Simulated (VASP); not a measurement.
# MgBeTe3 (Cm) in VASP: single point with PBE

Aim: the single point of MgBeTe3 with PBE.

Program: VASP 6.6.1. These are calculated values, not measurements. Logs are shortened: lines on timing, memory, paths and dates and some standing lists are left out, and cuts for length are marked.

### Step 1. The cell of the first run

Symmetry: Cm, No. 8, monoclinic system. Conventional cell: a = 7.948 Å, b = 9.115 Å, c = 4.952 Å, α = 90.00°, β = 106.24°, γ = 90.00°. Mg (site symmetry m) has 6 Te at 2.83 to 3.38 Å within 3.7 Å. Be (site symmetry m) has 3 Te at 2.31 to 2.35 Å within 3.1 Å. Within 3.1 Å of Te (site symmetry 1) lie 1 Be at 2.31 Å and 1 Mg at 2.86 Å. Te (site symmetry m) has 1 Be at 2.35 Å and 2 Mg at 2.83 to 2.86 Å within 3.1 Å.

The cell was generated, and may not be a known phase.

### Step 2. Single point, PBE

INCAR reads:

```
SYSTEM = MgBeTe3
PREC = Accurate
ENCUT = 520
EDIFF = 1E-7
ISMEAR = 0
SIGMA = 0.02
LREAL = .False.
LASPH = .True.
NELM = 80
ALGO = Normal
ISIF = 2
LWAVE = .False.
LCHARG = .False.
GGA = PE
NBANDS = 19
```

KPOINTS reads:

```
Automatic mesh
0
Gamma
  6 6 8
  0 0 0
```

POSCAR reads:

```
MgBeTe3
1.0
    3.9738468379     -4.5575080866     -0.0030124921
    3.9738468379      4.5575080866     -0.0030124921
   -1.3808417419      0.0000000000      4.7551747930
Mg Be Te
1 1 3
Direct
    0.4859905344      0.4859905344      0.4618177415
    0.9785387366      0.9785387366      0.1824979142
    0.3623923430     -0.0002408886      0.3719575498
    0.6702572646      0.6702572646      0.0476261947
   -0.0002408886      0.3623923430      0.3719575498
```

Potentials or basis: VASP PAW PBE potentials, release 64 (Mg, Be, Te).

Launch:

```sh
$ cat potpaw_PBE.64/Mg/POTCAR potpaw_PBE.64/Be/POTCAR potpaw_PBE.64/Te/POTCAR > POTCAR
$ mpirun -np 1 vasp_std > vasp.out
```

OUTCAR:

```text
SYSTEM = MgBeTe3
   PREC = Accurate
   ENCUT = 520
   EDIFF = 1E-7
   ISMEAR = 0
   LREAL = .False.
   LASPH = .True.
   NELM = 80
   ISIF = 2
   GGA = PE

 ion  position               nearest neighbor table
   1  0.486  0.486  0.462-   4 2.83   4 2.86   3 2.86   5 2.86   5 3.38   3 3.38
   2  0.979  0.979  0.182-   3 2.31   5 2.31   4 2.35
   3  0.362  1.000  0.372-   2 2.31   1 2.86   5 3.31   4 3.31   1 3.38
   4  0.670  0.670  0.048-   2 2.35   1 2.83   1 2.86   5 3.31   3 3.31
   5  1.000  0.362  0.372-   2 2.31   1 2.86   3 3.31   4 3.31   1 3.38

  LATTYP: Found a base centered monoclinic cell.
 ALAT       =     7.9476959595
 B/A-ratio  =     1.1468752982
 C/A-ratio  =     0.6230242021
 COS(beta)  =    -0.2795953240

  Lattice vectors:

 A1 = (   3.9738468379,  -4.5575080866,  -0.0030124921)
 A2 = (   3.9738468379,   4.5575080866,  -0.0030124921)
 A3 = (  -1.3808417419,   0.0000000000,   4.7551747930)

Analysis of symmetry for initial positions (statically):
=====================================================================
 Subroutine PRICEL returns:
 Original cell was already a primitive cell.

 Routine SETGRP: Setting up the symmetry group for a
 base centered monoclinic supercell.

 Subroutine GETGRP returns: Found  2 space group operations
 (whereof  2 operations were pure point group operations)
 out of a pool of  4 trial point group operations.

The static configuration has the point symmetry C_1h.

Analysis of symmetry for dynamics (positions and initial velocities):
=====================================================================
 Subroutine PRICEL returns:
 Original cell was already a primitive cell.

 Routine SETGRP: Setting up the symmetry group for a
 base centered monoclinic supercell.

 Subroutine GETGRP returns: Found  2 space group operations
 (whereof  2 operations were pure point group operations)
 out of a pool of  4 trial point group operations.

The dynamic configuration has the point symmetry C_1h.

 Subroutine INISYM returns: Found  2 space group operations
 (whereof  2 operations are pure point group operations),
 and found     1 'primitive' translations

----------------------------------------------------------------------------------------

                                     Primitive cell

  volume of cell :     172.2025

  direct lattice vectors                    reciprocal lattice vectors
     3.973846838 -4.557508087 -0.003012492     0.125850369 -0.109709076  0.036545332
     3.973846838  4.557508087 -0.003012492     0.125850369  0.109709076  0.036545332
    -1.380841742  0.000000000  4.755174793     0.000159457  0.000000000  0.210343516

  length of vectors
     6.046680720  6.046680720  4.951606934     0.170909210  0.170909210  0.210343576

  position of ions in fractional coordinates (direct lattice)
     0.485990534  0.485990534  0.461817741
     0.978538737  0.978538737  0.182497914
     0.362392343  0.999759111  0.371957550
     0.670257265  0.670257265  0.047626195
     0.999759111  0.362392343  0.371957550

  ion indices of the primitive-cell ions
   primitive index   ion index
                 1           1
                 2           2
                 3           3
                 4           4
                 5           5

----------------------------------------------------------------------------------------

 KPOINTS: Automatic mesh

Automatic generation of k-mesh.
 Grid dimensions read from file:
 generate k-points for:    6    6    8

 Generating k-lattice:

  Cartesian coordinates                     Fractional coordinates (reciprocal lattice)
     0.020975062 -0.018284846  0.006090889     0.166666667  0.000000000  0.000000000
     0.020975062  0.018284846  0.006090889     0.000000000  0.166666667  0.000000000
     0.000019932  0.000000000  0.026292939     0.000000000  0.000000000  0.125000000

  Length of vectors
     0.028484868  0.028484868  0.026292947

  Shift w.r.t. Gamma in fractional coordinates (k-lattice)
     0.000000000  0.000000000  0.000000000

 Subroutine IBZKPT returns following result:
 ===========================================

 Found     89 irreducible k-points:

 Following reciprocal coordinates:
            Coordinates               Weight
  0.000000  0.000000  0.000000      1.000000
  0.166667 -0.000000 -0.000000      4.000000
  0.333333  0.000000  0.000000      4.000000
  0.500000 -0.000000  0.000000      2.000000
  0.166667  0.166667 -0.000000      2.000000
  0.333333  0.166667 -0.000000      4.000000
[... 16 lines left out ...]
 -0.333333  0.166667  0.125000      4.000000
 -0.166667  0.166667  0.125000      4.000000
 [... further k-points ...]
   k-points           NKPTS =     89   k-points in BZ     NKDIM =     89   number of bands    NBANDS=     19
   number of dos      NEDOS =    301   number of ions     NIONS =      5
   total plane-waves  NPLWV =  92160
   dimension x,y,z NGX =    48 NGY =   48 NGZ =   40
   dimension x,y,z NGXF=    96 NGYF=   96 NGZF=   80
   ions per type =               1   1   3
   NGX,Y,Z   is equivalent  to a cutoff of  13.20, 13.20, 13.43 a.u.
   NGXF,Y,Z  is equivalent  to a cutoff of  26.39, 26.39, 26.86 a.u.
 SYSTEM =  MgBeTe3
   PREC   = accura    normal or accurate (medium, high low for compatibility)
   ISTART =      0    job   : 0-new  1-cont  2-samecut
   ICHARG =      2    charge: 1-file 2-atom 10-const
   ISPIN  =      1    spin polarized calculation?
   LNONCOLLINEAR =      F non collinear calculations
   LSORBIT =      F    spin-orbit coupling
   LASPH  =      T    aspherical Exc in radial PAW
   ENCUT  =  520.0 eV  38.22 Ry    6.18 a.u.  11.24 11.24  9.21*2*pi/ulx,y,z
   NELM   =     80;   NELMIN=  2; NELMDL= -5     # of ELM steps
   EDIFF  = 0.1E-06   stopping-criterion for ELM
   LREAL  =      F    real-space projection
   EDIFFG = 0.1E-05   stopping-criterion for IOM
   NSW    =      0    number of steps for IOM
   IBRION =     -1    ionic relax: 0-MD 1-quasi-New 2-CG
   NFREE  =      0    steps in history (QN), initial steepest desc. (CG)
   ISIF   =      2    stress and relaxation
   ISYM   =      2    0-nonsym 1-usesym 2-fastsym
   POTIM  = 0.5000    time-step for ionic-motion
   TEBEG  =    0.0;   TEEND  =   0.0 temperature during run
   PSTRESS=    0.0 pullay stress
   NELECT =      22.0000    total number of electrons
   NUPDOWN=      -1.0000    fix difference up-down
   EMIN   =  10.00;   EMAX   =-10.00  energy-range for DOS
   EFERMI =   0.00;   METHOD = LEGACY
   ISMEAR =     0;   SIGMA  =   0.02  broadening in eV -4-tet -1-fermi 0-gaus
   EFERMI_NEDOS =   21; number of points for ismear=-14 and -15
   IALGO  =     38    algorithm
   IMIX   =      4    mixing-type and parameters
     AMIX     =   0.40;   BMIX     =  1.00
     AMIX_MAG =   1.60;   BMIX_MAG =  1.00
  volume/ion in A,a.u.               =      34.44       232.42
  Fermi-wavevector in a.u.,A,eV,Ry     =   0.824523  1.558122  9.249752  0.679838
  Thomas-Fermi vector in A             =   1.936222
   LORBIT       =      0    0 simple, 1 ext, 2 COOP (PROOUT), +10 PAW based schemes
   GGA     = PE    functional components
   LHFCALC =     F    Hartree Fock is set to
   AEXX    =    0.0000 exact exchange contribution
   IVDW    =     0    specifies the selected vdW correction
   LEPSILON=     F    determine dielectric tensor
   LRPA    =     F    only Hartree local field effects (RPA)
 non-spin polarized calculation
 Gauss-broadening in eV      SIGMA  =   0.02
  energy-cutoff  :      520.00
  volume of cell :      172.20
 maximum number of plane-waves:      4652
 NGX is ok and might be reduce to    48

 number of electron      22.0000000 magnetization

 Free energy of the ion-electron system (eV)
  ---------------------------------------------------
  ext. energy  EPLUGINS =         0.00000000
  ---------------------------------------------------
  free energy    TOTEN  =       -15.64559977 eV

  energy without entropy =      -15.64559977  energy(sigma->0) =      -15.64559977

 E-fermi :   2.8677     XC(G=0):  -7.7482

 val. band max:        2.7773351057   @ k =   0.5000   0.0000   0.1250
 cond. band min:       3.1270295241   @ k =  -0.3333   0.1667   0.0000
 fundamental gap:      0.3496944184
 Fermi energy:         2.8676573381

 k-point     1 :       0.0000    0.0000    0.0000
  band No.  band energies     occupation
      1      -9.0301      2.00000
      2      -7.6713      2.00000
      3      -7.0926      2.00000
      4      -1.3723      2.00000
      5      -0.7854      2.00000
      6      -0.2909      2.00000
[... 11 lines left out ...]
     18       8.3770      0.00000
     19       8.9007      0.00000

 k-point     2 :       0.1667   -0.0000   -0.0000
  band No.  band energies     occupation
      1      -8.9640      2.00000
      2      -7.8099      2.00000
      3      -7.0412      2.00000
      4      -1.4449      2.00000
      5      -0.9584      2.00000
      6      -0.1193      2.00000
[... 11 lines left out ...]
     18       8.2745      0.00000
     19       8.5700      0.00000

 k-point     3 :       0.3333    0.0000    0.0000
  band No.  band energies     occupation
      1      -8.7776      2.00000
      2      -8.1080      2.00000
      3      -6.9706      2.00000
      4      -1.5840      2.00000
      5      -1.0189      2.00000
      6      -0.0572      2.00000
[... 11 lines left out ...]
     18       8.1385      0.00000
     19       8.5018      0.00000

 k-point     4 :       0.5000   -0.0000    0.0000
  band No.  band energies     occupation
      1      -8.5758      2.00000
      2      -8.3570      2.00000
      3      -6.9436      2.00000
      4      -1.6663      2.00000
      5      -0.8517      2.00000
      6      -0.4177      2.00000
[... 407 lines left out ...]
     18       8.2751      0.00000
     19       8.5560      0.00000

 k-point    23 :      -0.3333    0.1667    0.1250
  band No.  band energies     occupation
      1      -8.6781      2.00000
      2      -8.1909      2.00000
      3      -6.9509      2.00000
      4      -1.7262      2.00000
      5      -1.4763      2.00000
      6      -0.1116      2.00000
[... 11 lines left out ...]
     18       8.0654      0.00000
     19       8.4126      0.00000

 k-point    24 :      -0.1667    0.1667    0.1250
  band No.  band energies     occupation
      1      -8.8554      2.00000
      2      -7.9901      2.00000
      3      -6.9308      2.00000
      4      -1.6319      2.00000
      5      -1.2892      2.00000
      6      -0.1698      2.00000
[... 11 lines left out ...]
     18       8.3584      0.00000
     19       8.7575      0.00000

 [... further k-points ...]
[... 5 lines left out ...]
  --------------------------------------------------------------------------------------
  -------------------------------------------------------------------------------------
  Total        0.0568729      0.0243612     -0.0047484      0.0000000      0.0000000      0.0162849
  in kB        0.5291469      0.2266576     -0.0441795      0.0000000      0.0000000      0.1515153
  external PRESSURE =       0.2372083 kB  Pullay stress =       0.0000000 kB

 VOLUME and BASIS-vectors are now :
 -----------------------------------------------------------------------------
  energy-cutoff  :      520.00
  volume of cell :      172.20
      direct lattice vectors                 reciprocal lattice vectors
     3.973846838 -4.557508087 -0.003012492     0.125850369 -0.109709076  0.036545332
     3.973846838  4.557508087 -0.003012492     0.125850369  0.109709076  0.036545332
    -1.380841742  0.000000000  4.755174793     0.000159457  0.000000000  0.210343516

 POSITION                                       TOTAL-FORCE (eV/Angst)
 -----------------------------------------------------------------------------------
      3.22481      0.00000      2.19310        -0.006100     -0.000000     -0.000066
      7.52513      0.00000      0.86191        -0.006004     -0.000000     -0.002094
      4.89937      2.90480      1.76462         0.018188     -0.008135      0.003886
      5.26124      0.00000      0.22243        -0.024272     -0.000000     -0.005613
      4.89937     -2.90480      1.76462         0.018188      0.008135      0.003886
 -----------------------------------------------------------------------------------
    total drift:                                0.000123      0.000000     -0.000577

  FREE ENERGIE OF THE ION-ELECTRON SYSTEM (eV)
  ---------------------------------------------------
  free  energy   TOTEN  =       -15.6455997707 eV

  energy  without entropy=      -15.6455997707  energy(sigma->0) =      -15.64559977
```

It took 3.3 min on 1 thread of AMD EPYC 9R45 (Zen 5), shared host; peak memory 0.47 GiB.

Results:

* Free energy: -15.6456 eV
* Pressure: 0.0 GPa
* Largest force: 0.025 eV/Å
* Band gap on the k mesh: 0.35 eV

Forces on the atoms (eV/Å):
```
Mg  -0.006  0.000  0.000
Be  -0.006  0.000 -0.002
Te   0.018 -0.008  0.004
Te  -0.024  0.000 -0.006
Te   0.018  0.008  0.004
```

Caveat: spin-orbit coupling is left out, which moves the levels of the heavy elements.
